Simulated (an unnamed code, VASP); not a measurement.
## One calculation of GaSb, two programs

```
CELL_PARAMETERS angstrom
0.00000 3.02444 3.02444
3.02444 0.00000 3.02444
3.02444 3.02444 0.00000
ATOMIC_POSITIONS crystal
Ga 0.00000 0.00000 0.00000
Sb 0.25000 0.25000 0.25000
```

Alike in both runs: functional LDA; k mesh 10 × 10 × 10; occupations gaussian, width 0.1 eV; no spin polarisation.

The unnamed code relaxed the structure, and its values are those at the end. VASP's run is a single point on that final structure, the one shown.

|  | VASP | unnamed code |
| --- | --- | --- |
| version | VASP 6.6.1 | unnamed code |
| potentials or method | VASP PAW LDA potentials, release 64 (Ga_d, Sb), cutoff 500 eV | scalar-relativistic, plane waves, PAW |
| valence electrons in the cell | 18 | 28 |

|  | VASP | unnamed code | unnamed code less VASP |
| --- | --- | --- | --- |
| gap on the k mesh at the Fermi level (eV) | 0.12 | 0.07 | -0.050 |
| least direct gap on the mesh (eV) | 0.12 | 0.07 | -0.050 |
| pressure (GPa) | 0.2 | 0.0 | -0.18 |

LDA's correlation is that of Perdew and Zunger in VASP and of Perdew and Wang (1992) in the unnamed code. VASP's potentials hold 18 valence electrons a cell and the unnamed code's 28, so a difference there can come from the potentials and not from the codes.

Spin-orbit coupling is off throughout.

How long it took:

- unnamed code: 13 s of wall time on 4 threads of an Arm Neoverse V1, started by `dft run input.yaml --threads 4 --pin off --max-ram 10240MiB --backend cpu --events-out ev --progress --plain --runs-dir out`.

Each time is that of a single run on a host shared with other jobs, which can slow it. The unnamed code's time covers its whole relaxation, of 5 steps. The unnamed code was a development build.
